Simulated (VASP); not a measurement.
Write the native input for VASP 6.6.1 that does the following.

```
Task                   : single point
Functional             : PBE
Dispersion             : D3(BJ)
Potentials or basis    : VASP PAW PBE potentials, release 64 (Ti_sv)
Cutoff                 : 400 eV
k mesh                 : 15 × 15 × 1
Occupations            : methfessel-paxton, width 0.1 eV
Spin                   : no spin polarisation
Dipole correction      : yes
Further INCAR settings : ALGO = Normal; EDIFF = 1e-06; NBANDS = 32; NELMDL = -8
```

The structure of Ti lies in POSCAR:

```
Ti
1.0
    2.9361876914      0.0000000000      0.0000000000
   -1.4680938457      2.5428131310      0.0000000000
    0.0000000000      0.0000000000     28.5339259463
Ti
4
Direct
    0.3333333333      0.6666666667      0.2102760066
    0.6666666667      0.3333333333      0.2857339152
    0.3333333333      0.6666666667      0.3708800014
    0.6666666667      0.3333333333      0.4492430638
```

The input as run:

INCAR

```
SYSTEM = Ti
ALGO = Normal
DIPOL = 0.5 0.5 0.329
EDIFF = 1E-6
ENCUT = 400
GGA = PE
GGA_COMPAT = .False.
IDIPOL = 3
ISIF = 2
ISMEAR = 1
IVDW = 12
LASPH = .True.
LCHARG = .False.
LDIPOL = .True.
LREAL = .False.
LWAVE = .False.
NBANDS = 32
NELM = 120
NELMDL = -8
PREC = Accurate
SIGMA = 0.1
```

KPOINTS

```
k-points
0
Gamma
  15 15 1
  0 0 0
```

Potentials or basis: VASP PAW PBE potentials, release 64 (Ti_sv).

Command:

```bash
$ cat potpaw_PBE.64/Ti_sv/POTCAR > POTCAR
$ mpirun -np 1 vasp_std > vasp.out
```

It gave:

| Quantity | Value |
| --- | --- |
| Largest force | 0.524 eV/Å |
| Band gap on the k mesh | zero (bands 24 and 25 overlap by 1.12 eV) |
| Dispersion energy per atom | -0.450 eV |

Run time: 6.2 min on 1 thread of Intel(R) Xeon(R) Processor (Emerald Rapids), on a shared host, peak memory 0.32 GiB.
